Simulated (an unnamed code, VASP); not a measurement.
One calculation of La3AlN4, two programs

File INCAR:

```
SYSTEM = La3AlN4
ALGO = Normal
EDIFF = 1E-6
ENCUT = 520
GGA = PE
ISIF = 2
ISMEAR = -1
LASPH = .True.
LCHARG = .False.
LREAL = .False.
LWAVE = .False.
NBANDS = 38
NELM = 100
PREC = Accurate
SIGMA = 0.02
```

The input KPOINTS:

```
k-points
0
Gamma
  12 12 2
  0 0 0
```

Contents of POSCAR:

```
La3AlN4
1.0
    3.8362598481      0.0000000000      0.0000000000
   -1.9181299241      3.3222984840      0.0000000000
    0.0000000000      0.0000000000     12.1245290308
Al La N
1 3 4
Direct
    0.3333333333      0.6666666667      0.0093350384
    0.3333333333      0.6666666667      0.4939969247
    0.6666666667      0.3333333333      0.2180995055
    0.6666666667      0.3333333333      0.7687951481
    0.3333333333      0.6666666667      0.1595168731
    0.3333333333      0.6666666667      0.6995218075
    0.6666666667      0.3333333333      0.4254848087
    0.6666666667      0.3333333333      0.9752498939
```

Input for the unnamed code:

```yaml
crystal:
  lattice:
    - [3.8362598481, 0.0, 0.0]
    - [-1.9181299241, 3.322298484, 0.0]
    - [0.0, 0.0, 12.1245290308]
  atoms:
    - { symbol: Al, position: [0.3333333333, 0.6666666667, 0.0093350384] }
    - { symbol: La, position: [0.3333333333, 0.6666666667, 0.4939969247] }
    - { symbol: La, position: [0.6666666667, 0.3333333333, 0.2180995055] }
    - { symbol: La, position: [0.6666666667, 0.3333333333, 0.7687951481] }
    - { symbol: "N", position: [0.3333333333, 0.6666666667, 0.1595168731] }
    - { symbol: "N", position: [0.3333333333, 0.6666666667, 0.6995218075] }
    - { symbol: "N", position: [0.6666666667, 0.3333333333, 0.4254848087] }
    - { symbol: "N", position: [0.6666666667, 0.3333333333, 0.9752498939] }
kpoints:
  mp_grid: { grid: [12, 12, 2] }
  band_path:
    path:
      - [[0.0, 0.0, 0.0], [0.5, 1.454067208417e-17, -1.096474127888e-18], [0.3333333333333, 0.3333333333333, -7.309827519254e-19], [0.0, 0.0, 0.0], [-2.111903391884e-37, -3.132886586627e-37, 0.5], [0.5, 1.45682652911e-17, 0.5], [0.3333333333333, 0.3333333333333, 0.5], [-2.111903391884e-37, -3.132886586627e-37, 0.5]]
      - [[0.5, 1.45682652911e-17, 0.5], [0.5, 1.454067208417e-17, -1.096474127888e-18]]
      - [[0.3333333333333, 0.3333333333333, 0.5], [0.3333333333333, 0.3333333333333, -7.309827519254e-19]]
    npoints: 10
hamiltonian:
  xc: pbe
scf:
  occupations: { method: fermi_dirac, width: 0.02 }
  n_extra_bands: 6
output:
  forces: true
  stress: true
  eigenvalues: true
```

Alike in both runs: task single point; functional PBE; k mesh 12 × 12 × 2; occupations fermi-dirac, width 0.02 eV; no spin polarisation.

|  | VASP | unnamed code |
| --- | --- | --- |
| version | VASP 6.6.1 | unnamed code |
| potentials or method | VASP PAW PBE potentials, release 64 (Al, La, N) | plane waves, PAW |
| plane-wave cutoff (eV) | 520 | 420 |
| valence electrons in the cell | 56 | 56 |

```csv
,VASP,unnamed code,unnamed code less VASP
pressure (GPa),0.7,0.9,+0.16
"traceless stress, the component that is largest in VASP (GPa)",-0.08,-0.07,+0.012
rms of the force components (eV/Å),0.083,0.079,-0.0035
```

Atom by atom the forces differ by 0.005 eV/Å (rms over components).

Neither program's run includes spin-orbit coupling.

Cost of the runs:

- unnamed code: 4.4 s of wall time on 4 threads of an AMD EPYC 9R45 (Zen 5), started by `dft run input.yaml --threads 4 --pin off --max-ram 6451MiB --backend cpu --events-out ev --progress --plain --runs-dir out`.

Each time is that of a single run on a host shared with other jobs, which can slow it. A time includes anything else that the run computed. The unnamed code was a development build. These times show the scale of the cost.
